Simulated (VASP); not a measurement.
# Al (Fm-3m) in VASP: single point with LDA

Aim: the single point of Al with LDA.

Everything below comes from runs of VASP 6.6.1. Logs are shortened: lines on timing, memory, paths and dates and some standing lists are left out, and cuts for length are marked.

### Step 1. The cell of the first run

The structure is cubic, space group Fm-3m (No. 225). Conventional cell: a = 3.984 Å, b = 3.984 Å, c = 3.984 Å, α = 90.00°, β = 90.00°, γ = 90.00°. Within 3.7 Å of Al (site symmetry m-3m) lie 12 Al at 2.82 Å.

### Step 2. Single point, LDA

Contents of INCAR:

```
SYSTEM = Al
ALGO     = Normal         ! electronic algorithm
EDIFF    = 1E-6           ! SCF threshold, eV
ENCUT    = 500            ! plane-wave cutoff, eV
GGA_COMPAT= .False.      
ISIF     = 2              ! what is computed and relaxed
ISMEAR   = 0              ! smearing method
LASPH    = .True.         ! aspherical terms in the spheres
LCHARG   = .False.        ! write CHGCAR
LREAL    = .False.        ! projectors in reciprocal space
LWAVE    = .False.        ! write WAVECAR
NBANDS   = 8              ! bands
NELM     = 120            ! most SCF steps
PREC     = Accurate       ! precision mode
SIGMA    = 0.1            ! smearing width, eV
```

Contents of KPOINTS:

```
k-points
0
Gamma
  18 18 18
  0 0 0
```

Contents of POSCAR:

```
Al
1.0
    0.0000000000      1.9917798379      1.9917798379
    1.9917798379      0.0000000000      1.9917798379
    1.9917798379      1.9917798379      0.0000000000
Al
1
Direct
    0.0000000000      0.0000000000      0.0000000000
```

Potentials or basis: VASP PAW LDA potentials, release 64 (Al).

Started as:

```
$ cat potpaw_LDA.64/Al/POTCAR > POTCAR
$ mpirun -np 1 vasp_std > vasp.out
```

OUTCAR:

```text
SYSTEM = Al
   EDIFF = 1E-6
   ENCUT = 500
   ISIF = 2
   ISMEAR = 0
   LASPH = .True.
   LREAL = .False.
   NELM = 120
   PREC = Accurate

 ion  position               nearest neighbor table
   1  0.000  0.000  0.000-

  LATTYP: Found a face centered cubic cell.
 ALAT       =     3.9835596758

  Lattice vectors:

 A1 = (   0.0000000000,   1.9917798379,   1.9917798379)
 A2 = (   1.9917798379,   0.0000000000,   1.9917798379)
 A3 = (   1.9917798379,   1.9917798379,   0.0000000000)

Analysis of symmetry for initial positions (statically):
=====================================================================
 Subroutine PRICEL returns:
 Original cell was already a primitive cell.

 Routine SETGRP: Setting up the symmetry group for a
 face centered cubic supercell.

 Subroutine GETGRP returns: Found 48 space group operations
 (whereof 48 operations were pure point group operations)
 out of a pool of 48 trial point group operations.

The static configuration has the point symmetry O_h .

Analysis of symmetry for dynamics (positions and initial velocities):
=====================================================================
 Subroutine PRICEL returns:
 Original cell was already a primitive cell.

 Routine SETGRP: Setting up the symmetry group for a
 face centered cubic supercell.

 Subroutine GETGRP returns: Found 48 space group operations
 (whereof 48 operations were pure point group operations)
 out of a pool of 48 trial point group operations.

The dynamic configuration has the point symmetry O_h .

 Subroutine INISYM returns: Found 48 space group operations
 (whereof 48 operations are pure point group operations),
 and found     1 'primitive' translations

----------------------------------------------------------------------------------------

                                     Primitive cell

  volume of cell :      15.8035

  direct lattice vectors                    reciprocal lattice vectors
     0.000000000  1.991779838  1.991779838    -0.251031761  0.251031761  0.251031761
     1.991779838  0.000000000  1.991779838     0.251031761 -0.251031761  0.251031761
     1.991779838  1.991779838  0.000000000     0.251031761  0.251031761 -0.251031761

  length of vectors
     2.816802060  2.816802060  2.816802060     0.434799764  0.434799764  0.434799764

  position of ions in fractional coordinates (direct lattice)
     0.000000000  0.000000000  0.000000000

[... 76 lines left out ...]
   LREAL  =      F    real-space projection
   EDIFFG = 0.1E-04   stopping-criterion for IOM
   NSW    =      0    number of steps for IOM
   IBRION =     -1    ionic relax: 0-MD 1-quasi-New 2-CG
   NFREE  =      0    steps in history (QN), initial steepest desc. (CG)
   ISIF   =      2    stress and relaxation
   ISYM   =      2    0-nonsym 1-usesym 2-fastsym
   POTIM  = 0.5000    time-step for ionic-motion
   TEBEG  =    0.0;   TEEND  =   0.0 temperature during run
   PSTRESS=    0.0 pullay stress
   NELECT =       3.0000    total number of electrons
   NUPDOWN=      -1.0000    fix difference up-down
   EMIN   =  10.00;   EMAX   =-10.00  energy-range for DOS
   EFERMI =   0.00;   METHOD = LEGACY
   ISMEAR =     0;   SIGMA  =   0.10  broadening in eV -4-tet -1-fermi 0-gaus
   EFERMI_NEDOS =   21; number of points for ismear=-14 and -15
   IALGO  =     38    algorithm
   IMIX   =      4    mixing-type and parameters
     AMIX     =   0.40;   BMIX     =  1.00
     AMIX_MAG =   1.60;   BMIX_MAG =  1.00
  volume/ion in A,a.u.               =      15.80       106.65
  Fermi-wavevector in a.u.,A,eV,Ry     =   0.940872  1.777990 12.044425  0.885240
  Thomas-Fermi vector in A             =   2.068327
   LORBIT       =      0    0 simple, 1 ext, 2 COOP (PROOUT), +10 PAW based schemes
   GGA     = CA    functional components
   LHFCALC =     F    Hartree Fock is set to
   AEXX    =    0.0000 exact exchange contribution
   IVDW    =     0    specifies the selected vdW correction
   LEPSILON=     F    determine dielectric tensor
   LRPA    =     F    only Hartree local field effects (RPA)
 non-spin polarized calculation
 Gauss-broadening in eV      SIGMA  =   0.10
  energy-cutoff  :      500.00
  volume of cell :       15.80
 maximum number of plane-waves:       412
 NGX is ok and might be reduce to    24

 number of electron       3.0000000 magnetization

 Free energy of the ion-electron system (eV)
  ---------------------------------------------------
  ext. energy  EPLUGINS =         0.00000000
  ---------------------------------------------------
  free energy    TOTEN  =        -4.19015828 eV

  energy without entropy =       -4.18717028  energy(sigma->0) =       -4.18866428

 E-fermi :   8.2376     XC(G=0): -10.5042

 val. band max:        8.2194554195   @ k =  -0.2778   0.2778   0.0556
 cond. band min:       8.2445440760   @ k =  -0.4444   0.3333   0.1111
 fundamental gap:      0.0250886565
 Fermi energy:         8.2375984348

 k-point     1 :       0.0000    0.0000    0.0000
  band No.  band energies     occupation
      1      -3.1542      2.00000
      2      21.0527      0.00000
      3      21.0527      0.00000
      4      21.0527      0.00000
      5      22.7083      0.00000
      6      22.7083      0.00000
      7      22.7083      0.00000
      8      25.1751      0.00000
[... 243 lines left out ...]
 k-point    24 :      -0.2222    0.0556    0.0000
  band No.  band energies     occupation
      1      -1.4704      2.00000
      2      12.1650      0.00000
      3      17.7278      0.00000
      4      20.6217      0.00000
      5      22.3911      0.00000
      6      23.5558      0.00000
      7      23.9371      0.00000
      8      26.1657      0.00000

 [... further k-points ...]

------------------------ aborting loop because EDIFF is reached ----------------------------------------

  FORCE on cell =-STRESS in cart. coord.  units (eV):
  Direction    XX          YY          ZZ          XY          YZ          ZX
  --------------------------------------------------------------------------------------
  -------------------------------------------------------------------------------------
  Total        0.0072404      0.0072404      0.0072404      0.0000000     -0.0000000     -0.0000000
  in kB        0.7340387      0.7340387      0.7340387      0.0000000     -0.0000000     -0.0000000
  external PRESSURE =       0.7340387 kB  Pullay stress =       0.0000000 kB

 VOLUME and BASIS-vectors are now :
 -----------------------------------------------------------------------------
  energy-cutoff  :      500.00
  volume of cell :       15.80
      direct lattice vectors                 reciprocal lattice vectors
     0.000000000  1.991779838  1.991779838    -0.251031761  0.251031761  0.251031761
     1.991779838  0.000000000  1.991779838     0.251031761 -0.251031761  0.251031761
     1.991779838  1.991779838  0.000000000     0.251031761  0.251031761 -0.251031761

 POSITION                                       TOTAL-FORCE (eV/Angst)
 -----------------------------------------------------------------------------------
      0.00000      0.00000      0.00000        -0.000000     -0.000000      0.000000
 -----------------------------------------------------------------------------------
    total drift:                               -0.000000     -0.000000     -0.000000

  FREE ENERGIE OF THE ION-ELECTRON SYSTEM (eV)
  ---------------------------------------------------
  free  energy   TOTEN  =        -4.1901582751 eV

  energy  without entropy=       -4.1871702808  energy(sigma->0) =       -4.18866428
```

stdout:

```text
POSCAR found type information on POSCAR Al
 POSCAR found :  1 types and       1 ions
 scaLAPACK will be used
 LDA part: xc-table for (Slater(with rela. corr.)+CA(PZ))
 , standard interpolation
 POSCAR, INCAR and KPOINTS ok, starting setup
 FFT: planning ... GRIDC
 FFT: planning ... GRID_SOFT
 FFT: planning ... GRID
 WAVECAR not read
 entering main loop
```

Wall time 8.4 s (1 thread of Intel Xeon 8259CL, shared host); peak memory 0.14 GiB.

Results:

```yaml
Free_energy: -4.1902 eV
Pressure: 0.1 GPa
Band_gap_on_the_k_mesh: zero (an odd number of electrons rules out a gap without spin polarisation)
```

Levels at points of the mesh, in eV from the Fermi level:
| k point | band 1 | band 2 | band 3 | band 4 | band 5 | band 6 |
| --- | --- | --- | --- | --- | --- | --- |
| (0.00, 0.00, 0.00) | -11.39 | 12.82 | 12.82 | 12.82 | 14.47 | 14.47 |
| (0.50, 0.00, 0.00) | -4.71 | -4.44 | 11.64 | 11.64 | 11.71 | 11.71 |
| (0.50, 0.50, 0.00) | -2.99 | -1.61 | 5.31 | 5.75 | 5.75 | 9.37 |

The gap in the log of VASP goes by the Fermi energy; the results here count the filled bands.